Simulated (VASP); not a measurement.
# SiSO in VASP: notebook

SiSO is run at these levels: PBE, r2SCAN; tasks: single point.

All numbers are computed with VASP 6.6.1; they aren't measurements. Logs are shortened: lines on timing, memory, paths and dates and some standing lists are left out, and cuts for length are marked.

### Step 1. The cell of the first run

The cell holds a slab with vacuum, 3 atoms: a = 2.934 Å, b = 2.934 Å, c = 28.749 Å, α = 90.00°, β = 90.00°, γ = 120.00°.

### Step 2. Single point, PBE

INCAR

```
SYSTEM = SiSO
PREC     = Accurate       ! precision mode
ENCUT    = 520            ! plane-wave cutoff, eV
EDIFF    = 1E-6           ! SCF threshold, eV
ISMEAR   = -1             ! smearing method
SIGMA    = 0.02           ! smearing width, eV
LREAL    = .FALSE.        ! projectors in reciprocal space
LASPH    = .TRUE.         ! aspherical terms in the spheres
NELM     = 100            ! most SCF steps
ALGO     = Normal         ! electronic algorithm
ISIF     = 2              ! what is computed and relaxed
LWAVE    = .FALSE.        ! write WAVECAR
LCHARG   = .FALSE.        ! write CHGCAR
LDIPOL   = .TRUE.       
IDIPOL   = 3            
DIPOL    = 0.5 0.5 0.313
GGA      = PE             ! functional
NBANDS   = 15             ! bands
```

KPOINTS

```
regular mesh
0
G
  12 12 1
  0 0 0
```

POSCAR

```
SiSO
1.0
    2.9344766426      0.0000000000      0.0000000000
   -1.4672383213      2.5413313193      0.0000000000
    0.0000000000      0.0000000000     28.7492293624
Si O S
1 1 1
Direct
    0.3333333333      0.6666666667      0.3184609472
    0.6666666667      0.3333333333      0.3537518341
    0.6666666667      0.3333333333      0.2669428274
```

Potentials or basis: VASP PAW PBE potentials, release 64 (Si, O, S).

Command:

```bash
cat potpaw_PBE.64/Si/POTCAR potpaw_PBE.64/O/POTCAR potpaw_PBE.64/S/POTCAR > POTCAR
mpirun -np 1 vasp_std > vasp.out
```

OUTCAR:

```text
SYSTEM = SiSO
   PREC = Accurate
   ENCUT = 520
   EDIFF = 1E-6
   ISMEAR = -1
   LREAL = .FALSE.
   LASPH = .TRUE.
   NELM = 100
   ISIF = 2
   GGA = PE

 ion  position               nearest neighbor table
   1  0.333  0.667  0.318-   2 1.97   2 1.97   2 1.97   3 2.25   3 2.25   3 2.25
   2  0.667  0.333  0.354-   1 1.97   1 1.97   1 1.97
   3  0.667  0.333  0.267-   1 2.25   1 2.25   1 2.25

  LATTYP: Found a hexagonal cell.
 ALAT       =     2.9344766426
 C/A-ratio  =     9.7970551018

  Lattice vectors:

 A1 = (   2.9344766426,   0.0000000000,   0.0000000000)
 A2 = (  -1.4672383213,   2.5413313193,   0.0000000000)
 A3 = (   0.0000000000,   0.0000000000,  28.7492293624)

Analysis of symmetry for initial positions (statically):
=====================================================================
 Subroutine PRICEL returns:
 Original cell was already a primitive cell.

 Routine SETGRP: Setting up the symmetry group for a
 hexagonal supercell.

 Subroutine GETGRP returns: Found  6 space group operations
 (whereof  6 operations were pure point group operations)
 out of a pool of 24 trial point group operations.

The static configuration has the point symmetry C_3v.

Analysis of symmetry for dynamics (positions and initial velocities):
=====================================================================
 Subroutine PRICEL returns:
 Original cell was already a primitive cell.

 Routine SETGRP: Setting up the symmetry group for a
 hexagonal supercell.

 Subroutine GETGRP returns: Found  6 space group operations
 (whereof  6 operations were pure point group operations)
 out of a pool of 24 trial point group operations.

The dynamic configuration has the point symmetry C_3v.

 Subroutine INISYM returns: Found  6 space group operations
 (whereof  6 operations are pure point group operations),
 and found     1 'primitive' translations

----------------------------------------------------------------------------------------

                                     Primitive cell

  volume of cell :     214.3967

  direct lattice vectors                    reciprocal lattice vectors
     2.934476643  0.000000000  0.000000000     0.340776268  0.196747270  0.000000000
    -1.467238321  2.541331319  0.000000000     0.000000000  0.393494541  0.000000000
     0.000000000  0.000000000 28.749229362     0.000000000  0.000000000  0.034783541

  length of vectors
[... 88 lines left out ...]
   PSTRESS=    0.0 pullay stress
   NELECT =      16.0000    total number of electrons
   NUPDOWN=      -1.0000    fix difference up-down
   EMIN   =  10.00;   EMAX   =-10.00  energy-range for DOS
   EFERMI =   0.00;   METHOD = LEGACY
   ISMEAR =    -1;   SIGMA  =   0.02  broadening in eV -4-tet -1-fermi 0-gaus
   EFERMI_NEDOS =   21; number of points for ismear=-14 and -15
   IALGO  =     38    algorithm
   IMIX   =      4    mixing-type and parameters
     AMIX     =   0.40;   BMIX     =  1.00
     AMIX_MAG =   1.60;   BMIX_MAG =  1.00
  volume/ion in A,a.u.               =      71.47       482.27
  Fermi-wavevector in a.u.,A,eV,Ry     =   0.689248  1.302490  6.463620  0.475063
  Thomas-Fermi vector in A             =   1.770279
   LORBIT       =      0    0 simple, 1 ext, 2 COOP (PROOUT), +10 PAW based schemes
   GGA     = PE    functional components
[... 5 lines left out ...]
 non-spin polarized calculation
  energy-cutoff  :      520.00
  volume of cell :      214.40
 maximum number of plane-waves:      5903
 NGX is ok and might be reduce to    24
   NGX = 11   NGY = 11   NGZ =107

 number of electron      15.9999996 magnetization

 dipolmoment           0.000000      0.000000      0.043141 electrons x Angstroem

 Free energy of the ion-electron system (eV)
  ---------------------------------------------------
  ext. energy  EPLUGINS =         0.00000000
  ---------------------------------------------------
  free energy    TOTEN  =       -16.32936058 eV

  energy without entropy =      -16.32897297  energy(sigma->0) =      -16.32916678

 E-fermi :  -2.6541     XC(G=0):  -2.3088

 val. band max:       -2.6541036323   @ k =   0.0000   0.0000   0.0000
 cond. band min:      -2.3087723976   @ k =   0.0833  -0.0000   0.0000
 fundamental gap:      0.3453312347
 Fermi energy:        -2.6540580619

 k-point     1 :       0.0000    0.0000    0.0000
  band No.  band energies     occupation
      1     -24.3491      2.00000
      2     -19.3316      2.00000
      3     -11.2702      2.00000
      4      -7.5186      2.00000
      5      -7.5186      2.00000
      6      -6.3556      2.00000
      7      -2.7902      1.99779
      8      -2.6541      1.00114
      9      -2.6541      1.00114
     10       1.2726      0.00000
     11       2.0590      0.00000
     12       2.5035      0.00000
     13       2.5338      0.00000
     14       2.5338      0.00000
[... 311 lines left out ...]
      2     -15.7295      2.00000
      3     -12.8056      2.00000
      4     -11.5098      2.00000
      5      -9.5559      2.00000
      6      -8.5536      2.00000
      7      -8.3583      2.00000
      8      -4.4852      2.00000
      9      -0.9593      0.00000
     10      -0.8222      0.00000
     11       3.9111      0.00000
     12       5.3870      0.00000
     13       5.8137      0.00000
     14       7.8124      0.00000
     15       8.1245      0.00000

------------------------ aborting loop because EDIFF is reached ----------------------------------------

 vacuum level on the upper side and lower side of the slab       (xc-potential included)         0.506        -0.522

  FORCE on cell =-STRESS in cart. coord.  units (eV):
  Direction    XX          YY          ZZ          XY          YZ          ZX
  --------------------------------------------------------------------------------------
  -------------------------------------------------------------------------------------
  Total        0.6946345      0.6946345      1.1223586      0.0000000      0.0000000      0.0000000
  in kB        5.1909734      5.1909734      8.3873364      0.0000000      0.0000000      0.0000000
  external PRESSURE =       6.2564277 kB  Pullay stress =       0.0000000 kB

 VOLUME and BASIS-vectors are now :
 -----------------------------------------------------------------------------
  energy-cutoff  :      520.00
  volume of cell :      214.40
      direct lattice vectors                 reciprocal lattice vectors
     2.934476643  0.000000000  0.000000000     0.340776268  0.196747270  0.000000000
    -1.467238321  2.541331319  0.000000000     0.000000000  0.393494541  0.000000000
     0.000000000  0.000000000 28.749229362     0.000000000  0.000000000  0.034783541

 POSITION                                       TOTAL-FORCE (eV/Angst)
 -----------------------------------------------------------------------------------
     -0.00000      1.69422      9.15551        -0.000000     -0.000000      0.121593
      1.46724      0.84711     10.17009         0.000000      0.000000      0.391173
      1.46724      0.84711      7.67440         0.000000     -0.000000     -0.512766
 -----------------------------------------------------------------------------------
    total drift:                               -0.000000      0.000000     -0.000782

  FREE ENERGIE OF THE ION-ELECTRON SYSTEM (eV)
  ---------------------------------------------------
  free  energy   TOTEN  =       -16.3293605799 eV

  energy  without entropy=      -16.3289729707  energy(sigma->0) =      -16.32916678

 vacuum level on the upper side and lower side of the slab         2.878         1.831
```

Run time: 79 s. Hardware: 1 thread of Intel Xeon Platinum 8488C (Sapphire Rapids), shared host; peak memory 0.38 GiB.

Results:

* Free energy: -16.3294 eV
* Largest force: 0.513 eV/Å
* Band gap on the k mesh: zero (filled and empty bands touch)

Forces in eV/Å, atoms in the order of the input:
```
Si   0.000  0.000  0.122
O    0.000  0.000  0.391
S    0.000  0.000 -0.513
```

### Step 3. Single point, r2SCAN

POSCAR is that of step 2.

INCAR.step1

```
PREC = Accurate
ENCUT = 520
ISMEAR = -1
SIGMA = 0.02
LREAL = False
LASPH = True
NELM = 60
LDIPOL = True
IDIPOL = 3
DIPOL = 0.5 0.5 0.313
NBANDS = 15
GGA = PE
ALGO = Normal
EDIFF = 1E-4
LWAVE = True
LCHARG = False
```

INCAR.step2

```
PREC = Accurate
ENCUT = 520
EDIFF = 1E-6
ISMEAR = -1
SIGMA = 0.02
LREAL = False
LASPH = True
NELM = 60
ALGO = Normal
ISIF = 2
LWAVE = False
LCHARG = False
LDIPOL = True
IDIPOL = 3
DIPOL = 0.5 0.5 0.313
METAGGA = R2SCAN
LMIXTAU = True
NBANDS = 15
ISTART = 1
```

KPOINTS

```
regular mesh
0
Gamma
  12 12 1
```

Potentials or basis: VASP PAW PBE potentials, release 64 (Si, O, S).

Command:

```bash
cat potpaw_PBE.64/Si/POTCAR potpaw_PBE.64/O/POTCAR potpaw_PBE.64/S/POTCAR > POTCAR
cp INCAR.step1 INCAR
mpirun -np 1 vasp_std > vasp.out
cp INCAR.step2 INCAR
mpirun -np 1 vasp_std > vasp.out
```

OUTCAR:

```text
PREC = Accurate
   ENCUT = 520
   EDIFF = 1E-6
   ISMEAR = -1
   LREAL = False
   LASPH = True
   NELM = 60
   ISIF = 2
   METAGGA = R2SCAN
   ISTART = 1

 ion  position               nearest neighbor table
   1  0.333  0.667  0.318-   2 1.97   2 1.97   2 1.97   3 2.25   3 2.25   3 2.25
   2  0.667  0.333  0.354-   1 1.97   1 1.97   1 1.97
   3  0.667  0.333  0.267-   1 2.25   1 2.25   1 2.25

  LATTYP: Found a hexagonal cell.
 ALAT       =     2.9344766426
 C/A-ratio  =     9.7970551018

  Lattice vectors:

 A1 = (   2.9344766426,   0.0000000000,   0.0000000000)
 A2 = (  -1.4672383213,   2.5413313193,   0.0000000000)
 A3 = (   0.0000000000,   0.0000000000,  28.7492293624)

Analysis of symmetry for initial positions (statically):
=====================================================================
 Subroutine PRICEL returns:
 Original cell was already a primitive cell.

 Routine SETGRP: Setting up the symmetry group for a
 hexagonal supercell.

 Subroutine GETGRP returns: Found  6 space group operations
 (whereof  6 operations were pure point group operations)
 out of a pool of 24 trial point group operations.

[... 181 lines left out ...]
     13       2.8372      0.00000
     14       2.8470      0.00000
[... 311 lines left out ...]
      2     -16.4611      2.00000
      3     -13.3079      2.00000
      4     -11.9879      2.00000
      5      -9.9880      2.00000
      6      -9.0281      2.00000
      7      -8.7227      2.00000
      8      -4.7788      2.00000
      9      -0.7212      0.00000
     10      -0.5877      0.00000
     11       4.4252      0.00000
     12       5.9195      0.00000
     13       6.3437      0.00000
     14       8.4202      0.00000
     15       8.7626      0.00000

------------------------ aborting loop because EDIFF is reached ----------------------------------------

 vacuum level on the upper side and lower side of the slab       (xc-potential included)         0.470        -0.469

  FORCE on cell =-STRESS in cart. coord.  units (eV):
  Direction    XX          YY          ZZ          XY          YZ          ZX
  --------------------------------------------------------------------------------------
  -------------------------------------------------------------------------------------
  Total        0.0475360      0.0475360     -0.0673196      0.0000000      0.0000000     -0.0000000
  in kB        0.3552344      0.3552344     -0.5030764      0.0000000      0.0000000     -0.0000000
  external PRESSURE =       0.0691308 kB  Pullay stress =       0.0000000 kB

 VOLUME and BASIS-vectors are now :
 -----------------------------------------------------------------------------
  energy-cutoff  :      520.00
  volume of cell :      214.40
      direct lattice vectors                 reciprocal lattice vectors
     2.934476643  0.000000000  0.000000000     0.340776268  0.196747270  0.000000000
    -1.467238321  2.541331319  0.000000000     0.000000000  0.393494541  0.000000000
     0.000000000  0.000000000 28.749229362     0.000000000  0.000000000  0.034783541

 POSITION                                       TOTAL-FORCE (eV/Angst)
 -----------------------------------------------------------------------------------
     -0.00000      1.69422      9.15551         0.000000      0.000000     -0.066905
      1.46724      0.84711     10.17009         0.000000     -0.000000      0.027310
      1.46724      0.84711      7.67440        -0.000000     -0.000000      0.039595
 -----------------------------------------------------------------------------------
    total drift:                               -0.000001      0.000001      0.002568

  FREE ENERGIE OF THE ION-ELECTRON SYSTEM (eV)
  ---------------------------------------------------
  free  energy   TOTEN  =       -24.6654305269 eV

  energy  without entropy=      -24.6654066201  energy(sigma->0) =      -24.66541857

 vacuum level on the upper side and lower side of the slab         2.847         1.884
```

OUTCAR.step1:

```text
PREC = Accurate
   ENCUT = 520
   ISMEAR = -1
   LREAL = False
   LASPH = True
   NELM = 60
   GGA = PE
   EDIFF = 1E-4

[... 560 lines left out ...]
      1.46724      0.84711     10.17009        -0.000000      0.000000      0.390795
      1.46724      0.84711      7.67440         0.000000     -0.000000     -0.513315
 -----------------------------------------------------------------------------------
    total drift:                               -0.000000      0.000000      0.003399

  FREE ENERGIE OF THE ION-ELECTRON SYSTEM (eV)
  ---------------------------------------------------
  free  energy   TOTEN  =       -16.3291348868 eV

  energy  without entropy=      -16.3287466731  energy(sigma->0) =      -16.32894078

 vacuum level on the upper side and lower side of the slab         2.354         1.561
```

OSZICAR.step1:

```text
N       E                     dE             d eps       ncg     rms          rms(c)
DAV:   1     0.137191158686E+03    0.13719E+03   -0.52161E+03   578   0.747E+02
DAV:   2    -0.112027348470E+01   -0.13831E+03   -0.12470E+03  1011   0.164E+02
DAV:   3    -0.174661472626E+02   -0.16346E+02   -0.16098E+02   752   0.729E+01
DAV:   4    -0.178254442397E+02   -0.35930E+00   -0.35815E+00   810   0.126E+01
DAV:   5    -0.178331127946E+02   -0.76686E-02   -0.76618E-02   781   0.180E+00    0.132E+01
DAV:   6    -0.164574911000E+02    0.13756E+01   -0.42331E+00   738   0.194E+01    0.705E+00
DAV:   7    -0.163447337935E+02    0.11276E+00   -0.58909E-01   711   0.896E+00    0.432E+00
DAV:   8    -0.163366811675E+02    0.80526E-02   -0.31942E-01   739   0.368E+00    0.988E-01
DAV:   9    -0.163297098466E+02    0.69713E-02   -0.35750E-02   731   0.141E+00    0.788E-01
DAV:  10    -0.163292362978E+02    0.47355E-03   -0.98754E-03   789   0.565E-01    0.222E-01
DAV:  11    -0.163291145400E+02    0.12176E-03   -0.10196E-03   794   0.229E-01    0.145E-01
DAV:  12    -0.163291348868E+02   -0.20347E-04   -0.83430E-05   608   0.839E-02
   1 F= -.16329135E+02 E0= -.16328941E+02  d E =-.388214E-03
```

Wall time 3.6 min (1 thread of Intel Xeon Platinum 8488C (Sapphire Rapids), shared host); peak memory 0.42 GiB.

Results:

- Free energy: -24.6654 eV
- Largest force: 0.067 eV/Å
- Band gap on the k mesh: 0.21 eV, direct

Forces on the atoms (eV/Å):
```
Si   0.000  0.000 -0.067
O    0.000  0.000  0.027
S    0.000  0.000  0.040
```

Caveat: the PAW data sets were made with another functional, which shifts forces and pressure a little.
